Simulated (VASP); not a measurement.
# TlCl (Pm-3m) in VASP: single point with LDA

Aim: the single point of TlCl with LDA.

Program: VASP 6.6.1. These are calculated values, not measurements. Logs are shortened: lines on timing, memory, paths and dates and some standing lists are left out, and cuts for length are marked.

## 1. The cell of the first run

It takes space group Pm-3m (No. 221, cubic). The conventional cell has a = 3.834 Å, b = 3.834 Å, c = 3.834 Å, α = 90.00°, β = 90.00°, γ = 90.00°. Within 4.4 Å of Tl (site symmetry m-3m) lie 8 Cl at 3.32 Å and 6 Tl at 3.83 Å. Within 4.4 Å of Cl (site symmetry m-3m) lie 8 Tl at 3.32 Å and 6 Cl at 3.83 Å.

## 2. Single point, LDA

Contents of INCAR:

```
PREC     = Accurate       # precision mode
ENCUT    = 500            # plane-wave cutoff, eV
EDIFF    = 1E-6           # SCF threshold, eV
ISMEAR   = 0              # smearing method
SIGMA    = 0.01           # smearing width, eV
LREAL    = F              # projectors in reciprocal space
LASPH    = T              # aspherical terms in the spheres
NELM     = 120            # most SCF steps
ALGO     = Normal         # electronic algorithm
ISIF     = 2              # what is computed and relaxed
LWAVE    = F              # write WAVECAR
LCHARG   = T              # write CHGCAR
LELF     = T              # ELF
LVHAR    = T            
NBANDS   = 17             # bands
GGA_COMPAT= F
```

Contents of KPOINTS:

```
regular mesh
0
Gamma
  3 3 3
```

Contents of POSCAR:

```
TlCl
1.0
    3.8340000000      0.0000000000      0.0000000000
    0.0000000000      3.8340000000      0.0000000000
    0.0000000000      0.0000000000      3.8340000000
Tl Cl
1 1
Direct
    0.0000000000      0.0000000000      0.0000000000
    0.5000000000      0.5000000000      0.5000000000
```

Potentials or basis: VASP PAW LDA potentials, release 64 (Tl_d, Cl).

On the command line:

```bash
$ cat potpaw_LDA.64/Tl_d/POTCAR potpaw_LDA.64/Cl/POTCAR > POTCAR
$ mpirun -np 1 vasp_std > vasp.out
```

OUTCAR:

```text
PREC = Accurate
   ENCUT = 500
   EDIFF = 1E-6
   ISMEAR = 0
   LREAL = F
   LASPH = T
   NELM = 120
   ISIF = 2

 ion  position               nearest neighbor table
   1  0.000  0.000  0.000-   2 3.32   2 3.32   2 3.32   2 3.32   2 3.32   2 3.32   2 3.32   2 3.32

   2  0.500  0.500  0.500-   1 3.32   1 3.32   1 3.32   1 3.32   1 3.32   1 3.32   1 3.32   1 3.32

  LATTYP: Found a simple cubic cell.
 ALAT       =     3.8340000000

  Lattice vectors:

 A1 = (   3.8340000000,   0.0000000000,   0.0000000000)
 A2 = (   0.0000000000,   3.8340000000,   0.0000000000)
 A3 = (   0.0000000000,   0.0000000000,   3.8340000000)

Analysis of symmetry for initial positions (statically):
=====================================================================
 Subroutine PRICEL returns:
 Original cell was already a primitive cell.

 Routine SETGRP: Setting up the symmetry group for a
 simple cubic supercell.

 Subroutine GETGRP returns: Found 48 space group operations
 (whereof 48 operations were pure point group operations)
 out of a pool of 48 trial point group operations.

The static configuration has the point symmetry O_h .

Analysis of symmetry for dynamics (positions and initial velocities):
=====================================================================
 Subroutine PRICEL returns:
 Original cell was already a primitive cell.

 Routine SETGRP: Setting up the symmetry group for a
 simple cubic supercell.

 Subroutine GETGRP returns: Found 48 space group operations
 (whereof 48 operations were pure point group operations)
 out of a pool of 48 trial point group operations.

The dynamic configuration has the point symmetry O_h .

 Subroutine INISYM returns: Found 48 space group operations
 (whereof 48 operations are pure point group operations),
 and found     1 'primitive' translations

----------------------------------------------------------------------------------------

                                     Primitive cell

  volume of cell :      56.3581

  direct lattice vectors                    reciprocal lattice vectors
     3.834000000  0.000000000  0.000000000     0.260824204  0.000000000  0.000000000
     0.000000000  3.834000000  0.000000000     0.000000000  0.260824204  0.000000000
     0.000000000  0.000000000  3.834000000     0.000000000  0.000000000  0.260824204

  length of vectors
     3.834000000  3.834000000  3.834000000     0.260824204  0.260824204  0.260824204

  position of ions in fractional coordinates (direct lattice)
     0.000000000  0.000000000  0.000000000
     0.500000000  0.500000000  0.500000000

  ion indices of the primitive-cell ions
   primitive index   ion index
                 1           1
                 2           2

----------------------------------------------------------------------------------------

 KPOINTS: regular mesh

Automatic generation of k-mesh.
 Grid dimensions read from file:
 generate k-points for:    3    3    3

 Generating k-lattice:

  Cartesian coordinates                     Fractional coordinates (reciprocal lattice)
     0.086941401  0.000000000  0.000000000     0.333333333  0.000000000  0.000000000
     0.000000000  0.086941401  0.000000000     0.000000000  0.333333333  0.000000000
     0.000000000  0.000000000  0.086941401     0.000000000  0.000000000  0.333333333

  Length of vectors
     0.086941401  0.086941401  0.086941401

  Shift w.r.t. Gamma in fractional coordinates (k-lattice)
     0.000000000  0.000000000  0.000000000

 Subroutine IBZKPT returns following result:
 ===========================================

 Found      4 irreducible k-points:

 Following reciprocal coordinates:
            Coordinates               Weight
  0.000000  0.000000  0.000000      1.000000
  0.333333  0.000000  0.000000      6.000000
  0.333333  0.333333  0.000000     12.000000
  0.333333  0.333333  0.333333      8.000000
   k-points           NKPTS =      4   k-points in BZ     NKDIM =      4   number of bands    NBANDS=     17
   number of dos      NEDOS =    301   number of ions     NIONS =      2
   total plane-waves  NPLWV =  21952
   dimension x,y,z NGX =    28 NGY =   28 NGZ =   28
   dimension x,y,z NGXF=    56 NGYF=   56 NGZF=   56
   ions per type =               1   1
   NGX,Y,Z   is equivalent  to a cutoff of  12.14, 12.14, 12.14 a.u.
   NGXF,Y,Z  is equivalent  to a cutoff of  24.28, 24.28, 24.28 a.u.
 SYSTEM =  unknown system
   PREC   = accura    normal or accurate (medium, high low for compatibility)
   ISTART =      0    job   : 0-new  1-cont  2-samecut
   ICHARG =      2    charge: 1-file 2-atom 10-const
   ISPIN  =      1    spin polarized calculation?
   LNONCOLLINEAR =      F non collinear calculations
   LSORBIT =      F    spin-orbit coupling
   LASPH  =      T    aspherical Exc in radial PAW
   ENCUT  =  500.0 eV  36.75 Ry    6.06 a.u.   6.99  6.99  6.99*2*pi/ulx,y,z
   NELM   =    120;   NELMIN=  2; NELMDL= -5     # of ELM steps
   EDIFF  = 0.1E-05   stopping-criterion for ELM
   LREAL  =      F    real-space projection
   EDIFFG = 0.1E-04   stopping-criterion for IOM
   NSW    =      0    number of steps for IOM
   IBRION =     -1    ionic relax: 0-MD 1-quasi-New 2-CG
   NFREE  =      0    steps in history (QN), initial steepest desc. (CG)
   ISIF   =      2    stress and relaxation
   ISYM   =      2    0-nonsym 1-usesym 2-fastsym
   POTIM  = 0.5000    time-step for ionic-motion
   TEBEG  =    0.0;   TEEND  =   0.0 temperature during run
   PSTRESS=    0.0 pullay stress
   NELECT =      20.0000    total number of electrons
   NUPDOWN=      -1.0000    fix difference up-down
   EMIN   =  10.00;   EMAX   =-10.00  energy-range for DOS
   EFERMI =   0.00;   METHOD = LEGACY
   ISMEAR =     0;   SIGMA  =   0.01  broadening in eV -4-tet -1-fermi 0-gaus
   EFERMI_NEDOS =   21; number of points for ismear=-14 and -15
   IALGO  =     38    algorithm
   IMIX   =      4    mixing-type and parameters
     AMIX     =   0.40;   BMIX     =  1.00
     AMIX_MAG =   1.60;   BMIX_MAG =  1.00
  volume/ion in A,a.u.               =      28.18       190.16
  Fermi-wavevector in a.u.,A,eV,Ry     =   1.159043  2.190273 18.277790  1.343380
  Thomas-Fermi vector in A             =   2.295639
   LORBIT       =      0    0 simple, 1 ext, 2 COOP (PROOUT), +10 PAW based schemes
   GGA     = CA    functional components
   LHFCALC =     F    Hartree Fock is set to
   AEXX    =    0.0000 exact exchange contribution
   IVDW    =     0    specifies the selected vdW correction
   LEPSILON=     F    determine dielectric tensor
   LRPA    =     F    only Hartree local field effects (RPA)
 non-spin polarized calculation
 Gauss-broadening in eV      SIGMA  =   0.01
  energy-cutoff  :      500.00
  volume of cell :       56.36
 maximum number of plane-waves:      1436
 NGX is ok and might be reduce to    28
   NGX = 13   NGY = 13   NGZ = 13

 number of electron      19.9999991 magnetization

 Free energy of the ion-electron system (eV)
  ---------------------------------------------------
  ext. energy  EPLUGINS =         0.00000000
  ---------------------------------------------------
  free energy    TOTEN  =        -6.93970296 eV

  energy without entropy =       -6.93970296  energy(sigma->0) =       -6.93970296

 E-fermi :   1.8853     XC(G=0):  -9.5964

 val. band max:        1.8007497684   @ k =   0.3333   0.0000   0.0000
 cond. band min:       5.6129622285   @ k =   0.3333   0.0000   0.0000
 fundamental gap:      3.8122124601
 Fermi energy:         1.8853005067

 k-point     1 :       0.0000    0.0000    0.0000
  band No.  band energies     occupation
      1     -11.2114      2.00000
      2      -7.4666      2.00000
      3      -7.4666      2.00000
      4      -7.2173      2.00000
      5      -7.2173      2.00000
      6      -7.2173      2.00000
[... 9 lines left out ...]
     16      14.8027      0.00000
     17      16.6100      0.00000

 k-point     2 :       0.3333    0.0000    0.0000
  band No.  band energies     occupation
      1     -11.0142      2.00000
      2      -7.4551      2.00000
      3      -7.3354      2.00000
      4      -7.2806      2.00000
      5      -7.2806      2.00000
      6      -7.2115      2.00000
[... 9 lines left out ...]
     16      14.5659      0.00000
     17      16.5712      0.00000

 k-point     3 :       0.3333    0.3333    0.0000
  band No.  band energies     occupation
      1     -10.9006      2.00000
      2      -7.3906      2.00000
      3      -7.2692      2.00000
      4      -7.2656      2.00000
      5      -7.2631      2.00000
      6      -7.2336      2.00000
[... 9 lines left out ...]
     16      14.1335      0.00000
     17      15.6091      0.00000

 k-point     4 :       0.3333    0.3333    0.3333
  band No.  band energies     occupation
      1     -10.7737      2.00000
      2      -7.3519      2.00000
      3      -7.3519      2.00000
      4      -7.2721      2.00000
      5      -7.2259      2.00000
      6      -7.2259      2.00000
[... 9 lines left out ...]
     16      13.7266      0.00000
     17      18.4024      0.00000

------------------------ aborting loop because EDIFF is reached ----------------------------------------

  FORCE on cell =-STRESS in cart. coord.  units (eV):
  Direction    XX          YY          ZZ          XY          YZ          ZX
  --------------------------------------------------------------------------------------
  -------------------------------------------------------------------------------------
  Total       -1.1713335     -1.1713335     -1.1713335      0.0000000      0.0000000      0.0000000
  in kB      -33.2992794    -33.2992794    -33.2992794      0.0000000      0.0000000      0.0000000
  external PRESSURE =     -33.2992794 kB  Pullay stress =       0.0000000 kB

 VOLUME and BASIS-vectors are now :
 -----------------------------------------------------------------------------
  energy-cutoff  :      500.00
  volume of cell :       56.36
      direct lattice vectors                 reciprocal lattice vectors
     3.834000000  0.000000000  0.000000000     0.260824204  0.000000000  0.000000000
     0.000000000  3.834000000  0.000000000     0.000000000  0.260824204  0.000000000
     0.000000000  0.000000000  3.834000000     0.000000000  0.000000000  0.260824204

 POSITION                                       TOTAL-FORCE (eV/Angst)
 -----------------------------------------------------------------------------------
      0.00000      0.00000      0.00000         0.000000      0.000000      0.000000
      1.91700      1.91700      1.91700         0.000000      0.000000      0.000000
 -----------------------------------------------------------------------------------
    total drift:                               -0.000000      0.000000      0.000000

  FREE ENERGIE OF THE ION-ELECTRON SYSTEM (eV)
  ---------------------------------------------------
  free  energy   TOTEN  =        -6.9397029593 eV

  energy  without entropy=       -6.9397029593  energy(sigma->0) =       -6.93970296
```

Wall time 6.9 s (1 thread of Intel Xeon 8259CL, shared host); peak memory 0.13 GiB.

Results:

| Quantity | Value |
| --- | --- |
| Free energy | -6.9397 eV |
| Pressure | -3.3 GPa |
| Band gap on the k mesh | 3.81 eV |

Levels at points of the mesh, in eV from the valence-band top:
```csv
k point,band 6,band 7,band 8,band 9,band 10,band 11,band 12,band 13,band 14,band 15
"(0.00, 0.00, 0.00)",-9.02,-4.01,-0.86,-0.86,-0.86,8.28,8.28,8.31,8.31,8.31
```

Caveat: the k points lie up to 0.55 Å⁻¹ apart; spin-orbit coupling is left out, which moves the levels of the heavy elements; an odd mesh through Γ misses points on the zone boundary, where band edges can lie. A hybrid or GW would open this gap; LDA tends to underestimate it.
